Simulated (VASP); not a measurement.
Write the native input for VASP 6.6.1 that does the following.

```
Task                   : single point
Functional             : PBE
Potentials or basis    : VASP PAW PBE potentials, release 64 (Rh_pv, Pt)
Cutoff                 : 400 eV
k mesh                 : 11 × 11 × 1
Occupations            : fermi-dirac, width 0.05 eV
Spin                   : no spin polarisation
Dipole correction      : yes
Further INCAR settings : ALGO = Normal; EDIFF = 1e-06; NBANDS = 46; NELMDL = -8
```

The structure of PtRh lies in POSCAR:

```
PtRh
1.0
    2.7405213140      0.0000000000      0.0000000000
   -1.3702606570      2.3733610775      0.0000000000
    0.0000000000      0.0000000000     26.1906000508
Rh Pt
3 3
Direct
    0.3333333333      0.6666666667      0.2863622821
    0.0000000000      0.0000000000      0.4572724564
    0.6666666666      0.3333333333      0.6281826307
    0.6666666667      0.3333333333      0.3718173693
    0.3333333333      0.6666666667      0.5427275436
    0.0000000000      0.0000000000      0.7136377179
```

These files were run (other wordings do the same):

INCAR

```
PREC = Accurate
ENCUT = 400
EDIFF = 1E-6
ISMEAR = -1
SIGMA = 0.05
LREAL = F
LASPH = T
NELM = 120
ALGO = Normal
ISIF = 2
LWAVE = F
LCHARG = F
LDIPOL = T
IDIPOL = 3
DIPOL = 0.5 0.5 0.500
GGA = PE
NBANDS = 46
GGA_COMPAT = F
NELMDL = -8
```

KPOINTS

```
regular mesh
0
Gamma
  11 11 1
```

Potentials or basis: VASP PAW PBE potentials, release 64 (Rh_pv, Pt).

Run with:

```bash
$ cat potpaw_PBE.64/Rh_pv/POTCAR potpaw_PBE.64/Pt/POTCAR > POTCAR
$ mpirun -np 1 vasp_std > vasp.out
```

Results of the run:

```yaml
Largest_force: 0.255 eV/Å
Band_gap_on_the_k_mesh: zero (an odd number of electrons rules out a gap without spin polarisation)
```

Caveat: spin-orbit coupling is left out, which moves the levels of the heavy elements.

Run time: 5.2 min on 1 thread of Intel(R) Xeon(R) Processor (Emerald Rapids) (shared host), peak memory 0.26 GiB.
